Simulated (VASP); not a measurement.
Write the native input for VASP 6.6.1 that does the following.

| Property | Result |
| --- | --- |
| Task | single point |
| Functional | LDA |
| Potentials or basis | VASP PAW LDA potentials, release 64 (Ba_sv, Al, Si, H) |
| Cutoff | 520 eV |
| k mesh | 9 × 9 × 6 |
| Occupations | gaussian, width 0.05 eV |
| Spin | no spin polarisation |
| Dipole correction | no |
| Further INCAR settings | ALGO = Normal; EDIFF = 1e-06; NBANDS = 17 |

The structure of BaAlSiH lies in POSCAR:

```
BaAlSiH
1.0
    4.3342275204      0.0000000000      0.0000000000
   -2.1671137602      3.7535511384      0.0000000000
    0.0000000000      0.0000000000      5.2625520000
Ba Al Si H
1 1 1 1
Direct
    1.0000000000      0.0000000000      0.0004360000
    0.6733270262      0.3466540523      0.4652480000
    0.3333333333      0.6666666667      0.5423070000
    0.6666666667      0.3333333333      0.1349100000
```

This cell differs from its parent crystal: all Al atoms moved +0.050 Å, as atom 2 along Cartesian [0 1 0].

The input as run:

INCAR

```
SYSTEM = BaAlSiH
PREC = Accurate ; ENCUT = 520
EDIFF = 1E-6 ; ISMEAR = 0
SIGMA = 0.05 ; LREAL = .FALSE.
LASPH = .TRUE. ; NELM = 100
ALGO = Normal ; ISIF = 2
LWAVE = .FALSE. ; LCHARG = .FALSE.
GGA = CA ; NBANDS = 17
```

KPOINTS

```
regular mesh
0
G
  9 9 6
  0 0 0
```

Potentials or basis: VASP PAW LDA potentials, release 64 (Ba_sv, Al, Si, H).

Launch:

```console
$ cat potpaw_LDA.64/Ba_sv/POTCAR potpaw_LDA.64/Al/POTCAR potpaw_LDA.64/Si/POTCAR potpaw_LDA.64/H/POTCAR > POTCAR
$ mpirun -np 1 vasp_std > vasp.out
```

It gave:

```
Pressure               : -3.1 GPa
Largest force          : 0.367 eV/Å
Band gap on the k mesh : 0.58 eV (least direct gap 1.14 eV)
```

Caveat: the cell differs from its parent crystal (all Al atoms moved +0.050 Å, as atom 2 along Cartesian [0 1 0]); the cell stands under tension; spin-orbit coupling is left out, which moves the levels of the heavy elements.

Run time: 120 s on 1 thread of Intel(R) Xeon(R) Platinum 8488C (Sapphire Rapids) (shared host), peak memory 0.35 GiB.
